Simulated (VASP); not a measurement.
Wanted: the native input for a VASP 6.6.1 run.

| Quantity | Value |
| --- | --- |
| Task | single point |
| Functional | PBE |
| Potentials or basis | VASP PAW PBE potentials, release 64 (Si, N) |
| Cutoff | 520 eV |
| k mesh | 6 × 6 × 6 |
| Occupations | gaussian, width 0.15 eV |
| Spin | no spin polarisation |
| Dipole correction | no |
| Further INCAR settings | ALGO = Normal; EDIFF = 1e-06; NBANDS = 28 |

The structure of Si8N (a cell with a defect) lies in POSCAR:

```
Si8N
1.0
    4.7218258405      2.7261474201      1.8874557466
   -4.7218258405      2.7261474201      1.8874557466
    0.0000000000     -5.4522948402      1.8874557466
Si N
8 1
Direct
    0.0198044603      0.7179030939      0.5216794332
    0.9801955397      0.2820969061      0.4783205668
    0.7140043589      0.7140043589      0.7140043589
    0.2820969061      0.4783205668      0.9801955397
    0.4783205668      0.9801955397      0.2820969061
    0.7179030939      0.5216794332      0.0198044603
    0.2859956411      0.2859956411      0.2859956411
    0.5216794332      0.0198044603      0.7179030939
   -0.1154302395      0.2716794332     -1.0635288730
```

These files were run (other wordings do the same):

INCAR

```
ALGO = Normal ; EDIFF = 1E-6
ENCUT = 520 ; GGA = PE
GGA_COMPAT = False ; ISIF = 2
ISMEAR = 0 ; LASPH = True
LCHARG = False ; LREAL = False
LWAVE = False ; NBANDS = 28
NELM = 120 ; PREC = Accurate
SIGMA = 0.15
```

KPOINTS

```
k-points
0
Gamma
  6 6 6
```

Potentials or basis: VASP PAW PBE potentials, release 64 (Si, N).

The run is started by

```sh
$ cat potpaw_PBE.64/Si/POTCAR potpaw_PBE.64/N/POTCAR > POTCAR
$ mpirun -np 1 vasp_std > vasp.out
```

It gave:

| Item | Value |
| --- | --- |
| Pressure | 3.5 GPa |
| Largest force | 3.038 eV/Å |
| Band gap on the k mesh | zero (an odd number of electrons rules out a gap without spin polarisation) |

Caveat: an odd number of electrons without spin polarisation forces a metal; a magnetic or distorted state may lie lower.

Run time: 14 min on 1 thread of Oxide Virtual Turin-like Processor, with other jobs on the host, peak memory 0.5 GiB.
